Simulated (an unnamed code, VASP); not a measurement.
# Two plane-wave programs on PtF2

Contents of INCAR:

```
  PREC = Accurate
  ENCUT = 520
  EDIFF = 1E-6
  ISMEAR = 0
  SIGMA = 0.1
  LREAL = False
  LASPH = True
  NELM = 150
  ALGO = Normal
  ISIF = 2
  LWAVE = False
  LCHARG = False
  ISPIN = 2
  MAGMOM = 1 0 0
  LORBIT = 11
  LMAXMIX = 4
  GGA = PE
  NBANDS = 23
```

KPOINTS

```
regular mesh
0
Gamma
  6 6 4
```

File POSCAR:

```
PtF2
1.0
    2.8331746200      0.0000000000      0.0000000000
    0.0000000000      2.8331746200      0.0000000000
    0.0000000000      0.0000000000      4.0067139700
Pt F
1 2
Direct
    0.0000000000      0.0000000000      0.0000000000
    0.0000000000      0.0000000000      0.5000000000
    0.5000000000      0.5000000000      0.0000000000
```

Input for the unnamed code:

```yaml
crystal:
  lattice:
    - [2.83317462, 0.0, 0.0]
    - [0.0, 2.83317462, 0.0]
    - [0.0, 0.0, 4.00671397]
  atoms:
    - { symbol: Pt, position: [0.0, 0.0, 0.0], spin: 1.0 }
    - { symbol: F, position: [0.0, 0.0, 0.5] }
    - { symbol: F, position: [0.5, 0.5, 0.0] }
basis:
  ecutwfc: 420
kpoints:
  mp_grid: { grid: [6, 6, 4] }
hamiltonian:
  xc: pbe
scf:
  occupations: { method: gaussian, width: 0.1 }
  lower_state_search: "off"
output:
  forces: true
  stress: true
  eigenvalues: true
  populations: true
magnetization:
  spin_polarized: true
```

Change from the starting cell: ordered vacancies on the cation sites of rock salt (P4/mmm, No. 123).

Alike in both runs: task single point; functional PBE; k mesh 6 × 6 × 4; occupations gaussian, width 0.1 eV; collinear spin.

|  | VASP | unnamed code |
| --- | --- | --- |
| version | VASP 6.6.1 | unnamed code |
| potentials or method | VASP PAW PBE potentials, release 64 (Pt, F) | scalar-relativistic, plane waves, PAW |
| plane-wave cutoff (eV) | 520 | 420 |
| valence electrons in the cell | 24 | 32 |

|  | VASP | unnamed code | unnamed code less VASP |
| --- | --- | --- | --- |
| gap on the k mesh at the Fermi level (eV) | none | none | - |
| net moment per atom (μB) | 0.00 | 0.00 | 0.000 |

A gap of «none» marks a metal or a gap that the smearing closes. The functional is the same, so the differences come from potentials, cutoffs and numerics. VASP's potentials hold 24 valence electrons a cell and the unnamed code's 32, so a difference there can come from the potentials and not from the codes. The unnamed code's warnings: seeded moment not kept.

The k mesh is coarse, so the values compare programs but aren't converged. Neither program's run includes spin-orbit coupling.

Cost of the runs:

|  | unnamed code | VASP |
| --- | --- | --- |
| wall time | 7.5 s | not given |
| run on | 1 thread | 1 core |
| processor | Arm Neoverse N1 | AMD EPYC 7R13 (Zen 3) |
| launch command | `dft run input.yaml --threads 1 --pin off --max-ram 2048MiB --backend cpu --events-out ev --progress --plain --runs-dir out` | `mpirun -np 1 vasp_std > vasp.out` |

Each run was timed once on a host shared with other jobs, which can slow it. A time includes anything else that the run computed. The unnamed code was a development build.
